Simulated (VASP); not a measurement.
# NaPtI3 (P4/mbm) in VASP: single point with PBE

Aim: the single point of NaPtI3 with PBE.

All numbers are computed with VASP 6.6.1; they aren't measurements. Logs are shortened: lines on timing, memory, paths and dates and some standing lists are left out, and cuts for length are marked.

## Step 1: The cell of the first run

The structure is tetragonal, space group P4/mbm (No. 127). The conventional cell has a = 7.663 Å, b = 7.663 Å, c = 5.657 Å, α = 90.00°, β = 90.00°, γ = 90.00°. Within 4.8 Å of Na (site symmetry mmm) lie 12 I at 3.48 to 4.42 Å and 8 Pt at 4.76 Å. Pt (site symmetry 4/m) has 6 I at 2.80 to 2.83 Å within 3.7 Å. I (site symmetry m2m) has 2 Pt at 2.80 Å and 2 Na at 3.48 Å within 3.7 Å. I (site symmetry 4/m) has 2 Pt at 2.83 Å and 4 Na at 3.83 Å and 8 I at 3.98 Å within 4.0 Å.

## Step 2: Single point, PBE

INCAR

```
SYSTEM = NaPtI3
PREC = Accurate
ENCUT = 520
EDIFF = 1E-6
ISMEAR = 0
SIGMA = 0.1
LREAL = .False.
LASPH = .True.
NELM = 80
ALGO = Normal
ISIF = 2
LWAVE = .False.
LCHARG = .False.
GGA = PE
NBANDS = 49
```

KPOINTS

```
Automatic mesh
0
Gamma
  6 6 8
  0 0 0
```

POSCAR

```
NaPtI3
1.0
    7.6627959456      0.0000000000      0.0000000000
    0.0000000000      7.6627959456      0.0000000000
    0.0000000000      0.0000000000      5.6571883976
Na Pt I
2 2 6
Direct
    0.0000000000      0.5000000000      0.5000000000
    0.5000000000      0.0000000000      0.5000000000
    0.5000000000      0.5000000000      0.0000000000
    0.0000000000      0.0000000000      0.0000000000
    0.8136398643      0.3136398643      0.0000000000
    0.6863601357      0.8136398643      0.0000000000
    0.5000000000      0.5000000000      0.5000000000
    0.1863601357      0.6863601357      0.0000000000
    0.3136398643      0.1863601357      0.0000000000
    0.0000000000      0.0000000000      0.5000000000
```

Potentials or basis: VASP PAW PBE potentials, release 64 (Na_pv, Pt, I).

Launch:

```bash
cat potpaw_PBE.64/Na_pv/POTCAR potpaw_PBE.64/Pt/POTCAR potpaw_PBE.64/I/POTCAR > POTCAR
mpirun -np 1 vasp_std > vasp.out
```

OUTCAR:

```text
SYSTEM = NaPtI3
   PREC = Accurate
   ENCUT = 520
   EDIFF = 1E-6
   ISMEAR = 0
   LREAL = .False.
   LASPH = .True.
   NELM = 80
   ISIF = 2
   GGA = PE

 ion  position               nearest neighbor table
   1  0.000  0.500  0.500-
   2  0.500  0.000  0.500-
   3  0.500  0.500  0.000-   5 2.80   6 2.80   8 2.80   9 2.80   7 2.83   7 2.83
   4  0.000  0.000  0.000-   5 2.80   6 2.80   8 2.80   9 2.80  10 2.83  10 2.83
   5  0.814  0.314  0.000-   3 2.80   4 2.80
   6  0.686  0.814  0.000-   3 2.80   4 2.80
   7  0.500  0.500  0.500-   3 2.83   3 2.83
   8  0.186  0.686  0.000-   3 2.80   4 2.80
   9  0.314  0.186  0.000-   3 2.80   4 2.80
  10  0.000  0.000  0.500-   4 2.83   4 2.83

  LATTYP: Found a simple tetragonal cell.
 ALAT       =     7.6627959456
 C/A-ratio  =     0.7382668725

  Lattice vectors:

 A1 = (   7.6627959456,   0.0000000000,   0.0000000000)
 A2 = (   0.0000000000,   7.6627959456,   0.0000000000)
 A3 = (   0.0000000000,   0.0000000000,   5.6571883976)

Analysis of symmetry for initial positions (statically):
=====================================================================
 Subroutine PRICEL returns:
 Original cell was already a primitive cell.

 Routine SETGRP: Setting up the symmetry group for a
 simple tetragonal supercell.

 Subroutine GETGRP returns: Found 16 space group operations
 (whereof  8 operations were pure point group operations)
 out of a pool of 16 trial point group operations.

The static configuration has the point symmetry C_4h.
 The point group associated with its full space group is D_4h.

Analysis of symmetry for dynamics (positions and initial velocities):
=====================================================================
 Subroutine PRICEL returns:
 Original cell was already a primitive cell.

 Routine SETGRP: Setting up the symmetry group for a
 simple tetragonal supercell.

 Subroutine GETGRP returns: Found 16 space group operations
 (whereof  8 operations were pure point group operations)
 out of a pool of 16 trial point group operations.

The dynamic configuration has the point symmetry C_4h.
 The point group associated with its full space group is D_4h.

 Subroutine INISYM returns: Found 16 space group operations
 (whereof  8 operations are pure point group operations),
 and found     1 'primitive' translations

[... 118 lines left out ...]
   POTIM  = 0.5000    time-step for ionic-motion
   TEBEG  =    0.0;   TEEND  =   0.0 temperature during run
   PSTRESS=    0.0 pullay stress
   NELECT =      76.0000    total number of electrons
   NUPDOWN=      -1.0000    fix difference up-down
   EMIN   =  10.00;   EMAX   =-10.00  energy-range for DOS
   EFERMI =   0.00;   METHOD = LEGACY
   ISMEAR =     0;   SIGMA  =   0.10  broadening in eV -4-tet -1-fermi 0-gaus
   EFERMI_NEDOS =   21; number of points for ismear=-14 and -15
   IALGO  =     38    algorithm
   IMIX   =      4    mixing-type and parameters
     AMIX     =   0.40;   BMIX     =  1.00
     AMIX_MAG =   1.60;   BMIX_MAG =  1.00
  volume/ion in A,a.u.               =      33.22       224.17
  Fermi-wavevector in a.u.,A,eV,Ry     =   1.001277  1.892139 13.640602  1.002556
  Thomas-Fermi vector in A             =   2.133689
   LORBIT       =      0    0 simple, 1 ext, 2 COOP (PROOUT), +10 PAW based schemes
   GGA     = PE    functional components
   LHFCALC =     F    Hartree Fock is set to
   AEXX    =    0.0000 exact exchange contribution
   IVDW    =     0    specifies the selected vdW correction
   LEPSILON=     F    determine dielectric tensor
   LRPA    =     F    only Hartree local field effects (RPA)
 non-spin polarized calculation
 Gauss-broadening in eV      SIGMA  =   0.10
  energy-cutoff  :      520.00
  volume of cell :      332.18
 maximum number of plane-waves:      9013
 NGX is ok and might be reduce to    60

 number of electron      75.9999984 magnetization

 Free energy of the ion-electron system (eV)
  ---------------------------------------------------
  ext. energy  EPLUGINS =         0.00000000
  ---------------------------------------------------
  free energy    TOTEN  =       -28.43917100 eV

  energy without entropy =      -28.42512748  energy(sigma->0) =      -28.43214924

 E-fermi :   3.8297     XC(G=0):  -8.4483

 val. band max:        3.7997857398   @ k =   0.1667   0.1667   0.2500
 cond. band min:       3.8696675972   @ k =   0.1667   0.0000   0.3750
 fundamental gap:      0.0698818574
 Fermi energy:         3.8296857317

 k-point     1 :       0.0000    0.0000    0.0000
  band No.  band energies     occupation
      1     -20.7221      2.00000
      2     -20.7221      2.00000
      3     -20.6999      2.00000
      4     -20.6999      2.00000
      5     -20.6967      2.00000
      6     -20.6967      2.00000
[... 1237 lines left out ...]
     48       9.4966      0.00000
     49       9.9642      0.00000

 [... further k-points ...]

------------------------ aborting loop because EDIFF is reached ----------------------------------------

  FORCE on cell =-STRESS in cart. coord.  units (eV):
  Direction    XX          YY          ZZ          XY          YZ          ZX
  --------------------------------------------------------------------------------------
  -------------------------------------------------------------------------------------
  Total       -0.1679040     -0.1679040     -0.1753248      0.0000000      0.0000000      0.0000000
  in kB       -0.8098347     -0.8098347     -0.8456268      0.0000000      0.0000000      0.0000000
  external PRESSURE =      -0.8217654 kB  Pullay stress =       0.0000000 kB

 VOLUME and BASIS-vectors are now :
 -----------------------------------------------------------------------------
  energy-cutoff  :      520.00
  volume of cell :      332.18
      direct lattice vectors                 reciprocal lattice vectors
     7.662795946  0.000000000  0.000000000     0.130500669  0.000000000  0.000000000
     0.000000000  7.662795946  0.000000000     0.000000000  0.130500669  0.000000000
     0.000000000  0.000000000  5.657188398     0.000000000  0.000000000  0.176766254

 POSITION                                       TOTAL-FORCE (eV/Angst)
 -----------------------------------------------------------------------------------
      0.00000      3.83140      2.82859         0.000000     -0.000000      0.000000
      3.83140      0.00000      2.82859         0.000000     -0.000000      0.000000
      3.83140      3.83140      0.00000         0.000000     -0.000000      0.000000
      0.00000      0.00000      0.00000         0.000000     -0.000000      0.000000
      6.23476      2.40336      0.00000        -0.005990     -0.005990     -0.000000
      5.25944      6.23476      0.00000         0.005990     -0.005990      0.000000
      3.83140      3.83140      2.82859         0.000000     -0.000000      0.000000
      1.42804      5.25944      0.00000         0.005990      0.005990      0.000000
      2.40336      1.42804      0.00000        -0.005990      0.005990     -0.000000
      0.00000      0.00000      2.82859         0.000000     -0.000000      0.000000
 -----------------------------------------------------------------------------------
    total drift:                                0.000000      0.000000     -0.000000

  FREE ENERGIE OF THE ION-ELECTRON SYSTEM (eV)
  ---------------------------------------------------
  free  energy   TOTEN  =       -28.4391710010 eV

  energy  without entropy=      -28.4251274770  energy(sigma->0) =      -28.43214924
```

OSZICAR:

```text
N       E                     dE             d eps       ncg     rms          rms(c)
DAV:   1     0.565287842656E+03    0.56529E+03   -0.31812E+04  5020   0.137E+03
DAV:   2     0.281926032908E+02   -0.53710E+03   -0.51104E+03  5744   0.285E+02
DAV:   3    -0.269432829496E+02   -0.55136E+02   -0.53861E+02  6168   0.101E+02
DAV:   4    -0.289576450318E+02   -0.20144E+01   -0.20055E+01  6294   0.199E+01
DAV:   5    -0.290193618816E+02   -0.61717E-01   -0.61691E-01  6527   0.362E+00    0.147E+01
DAV:   6    -0.285107034590E+02    0.50866E+00   -0.23414E+00  5571   0.940E+00    0.964E+00
DAV:   7    -0.284509610725E+02    0.59742E-01   -0.59953E-01  5643   0.463E+00    0.408E+00
DAV:   8    -0.284400998056E+02    0.10861E-01   -0.63618E-02  5655   0.131E+00    0.648E-01
DAV:   9    -0.284380771192E+02    0.20227E-02   -0.23686E-02  5761   0.891E-01    0.285E-01
DAV:  10    -0.284389482305E+02   -0.87111E-03   -0.39176E-03  5535   0.332E-01    0.146E-01
DAV:  11    -0.284391418414E+02   -0.19361E-03   -0.53821E-04  5878   0.990E-02    0.877E-02
DAV:  12    -0.284391358847E+02    0.59567E-05   -0.45673E-05  5906   0.411E-02    0.609E-02
DAV:  13    -0.284391690591E+02   -0.33174E-04   -0.11627E-04  5364   0.446E-02    0.103E-02
DAV:  14    -0.284391703790E+02   -0.13199E-05   -0.70180E-06  5704   0.123E-02    0.139E-02
DAV:  15    -0.284391710010E+02   -0.62201E-06   -0.11064E-06  3562   0.531E-03
   1 F= -.28439171E+02 E0= -.28432149E+02  d E =-.140435E-01
```

Run time: 34 min. Hardware: 1 thread of Intel Xeon 8259CL, shared host; peak memory 0.84 GiB.

What came out:

- Free energy: -28.4392 eV
- Pressure: -0.1 GPa
- Largest force: 0.008 eV/Å
- Band gap on the k mesh: zero (bands 38 and 39 overlap by 1.50 eV)

Forces on the atoms (eV/Å):
```
Na   0.000  0.000  0.000
Na   0.000  0.000  0.000
Pt   0.000  0.000  0.000
Pt   0.000  0.000  0.000
I   -0.006 -0.006  0.000
I    0.006 -0.006  0.000
I    0.000  0.000  0.000
I    0.006  0.006  0.000
I   -0.006  0.006  0.000
I    0.000  0.000  0.000
```

Caveat: spin-orbit coupling is left out, which moves the levels of the heavy elements.

The gap in the log of VASP goes by the Fermi energy; the results here count the filled bands.